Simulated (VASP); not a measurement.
## MgO: relaxation of the atoms with LDA

Crystal: MgO.

```
Mg O
1.0
     0.01256    2.07208    2.05952
     2.07208    0.01256    2.05952
     2.08464    2.08464    0.00000
Mg O
1 1
Direct
  0.00000 0.00000 0.00000
  0.50000 0.50000 0.50000
```

This cell differs from its parent crystal: strained cell.

```json
{
  "Program": "VASP 6.6.1",
  "Task": "relaxation of the atoms",
  "Functional": "LDA",
  "Potentials or basis": "VASP PAW LDA potentials, release 64 (Mg, O)",
  "Cutoff": "520 eV",
  "k mesh": "8 × 8 × 8",
  "Occupations": "gaussian, width 0.02 eV",
  "Spin": "no spin polarisation",
  "Dipole correction": "no",
  "Further INCAR settings": "ALGO = Normal; EDIFF = 1e-07; IBRION = 2; EDIFFG = -0.002; NSW = 60"
}
```

```yaml
Pressure_after_relaxing: 1.4 GPa
Band_gap_on_the_k_mesh: 5.16 eV
```

Stress tensor (GPa, compression positive):
```
 0.85 -1.89  0.00
-1.89  0.85  0.00
 0.00  0.00  2.39
```

Final structure:
```
CELL_PARAMETERS angstrom
0.01256 2.07208 2.05952
2.07208 0.01256 2.05952
2.08464 2.08464 0.00000
ATOMIC_POSITIONS crystal
Mg 0.00000 0.00000 0.00000
O 0.50000 0.50000 0.50000
```

Levels at points of the mesh, in eV from the valence-band top:
```csv
k point,band 2,band 3,band 4,band 5,band 6,band 7
"(0.00, 0.00, 0.00)",-0.10,-0.06,0.00,5.16,15.57,15.82
"(0.50, 0.00, 0.00)",-4.98,-0.84,-0.78,7.98,13.04,16.29
"(0.50, 0.50, 0.00)",-4.42,-1.60,-1.44,8.83,10.26,13.48
"(0.00, 0.00, 0.50)",-5.02,-0.77,-0.74,8.07,12.90,16.59
"(0.50, 0.00, 0.50)",-4.45,-1.51,-1.48,8.91,10.26,13.40
```

Run time: 7.7 s on 1 thread of Intel(R) Xeon(R) Platinum 8259CL CPU @ 2.50GHz (Skylake/Cascade Lake) (shared host), peak memory 0.14 GiB.

Caveat: the cell differs from its parent crystal (strained cell).
